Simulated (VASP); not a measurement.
Input of a VASP 6.6.1 run:

File INCAR:

```
PREC     = Accurate       # precision mode
ENCUT    = 500            # plane-wave cutoff, eV
EDIFF    = 1E-6           # SCF threshold, eV
ISMEAR   = -1             # smearing method
SIGMA    = 0.15           # smearing width, eV
LREAL    = F              # projectors in reciprocal space
LASPH    = T              # aspherical terms in the spheres
NELM     = 120            # most SCF steps
ALGO     = Normal         # electronic algorithm
ISIF     = 2              # what is computed and relaxed
LWAVE    = F              # write WAVECAR
LCHARG   = F              # write CHGCAR
GGA      = PS             # functional
NBANDS   = 29             # bands
GGA_COMPAT= F
```

File KPOINTS:

```
Automatic mesh
0
Gamma
  3 3 3
```

File POSCAR:

```
Sr3Zn
1.0
    5.3388385399      0.0000000000      0.0000000000
    0.0000000000      5.3388385399      0.0000000000
    0.0000000000      0.0000000000      5.3388385399
Sr Zn
3 1
Direct
    0.5000000000      0.0000000000      0.5000000000
    0.5000000000      0.5000000000      0.0000000000
    0.0000000000      0.5000000000      0.5000000000
    0.0000000000      0.0000000000      0.0000000000
```

Potentials or basis: VASP PAW PBE potentials, release 64 (Sr_sv, Zn).

Launch:

```bash
$ cat potpaw_PBE.64/Sr_sv/POTCAR potpaw_PBE.64/Zn/POTCAR > POTCAR
$ mpirun -np 1 vasp_std > vasp.out
```

(1) What does it give for the band gap on the k mesh?

(2) Predict the pressure.

Answers

(1) zero (bands 21 and 22 overlap by 0.15 eV).

(2) 0.1 GPa.

Caveat: the k points lie up to 0.39 Å⁻¹ apart; the PAW data sets were made with another functional, which shifts forces and pressure a little.

The PBEsol single point behind this (4 atoms in its input) needed 34 s of wall time on one MPI rank of Intel Xeon (Emerald Rapids). The host was shared with other jobs.
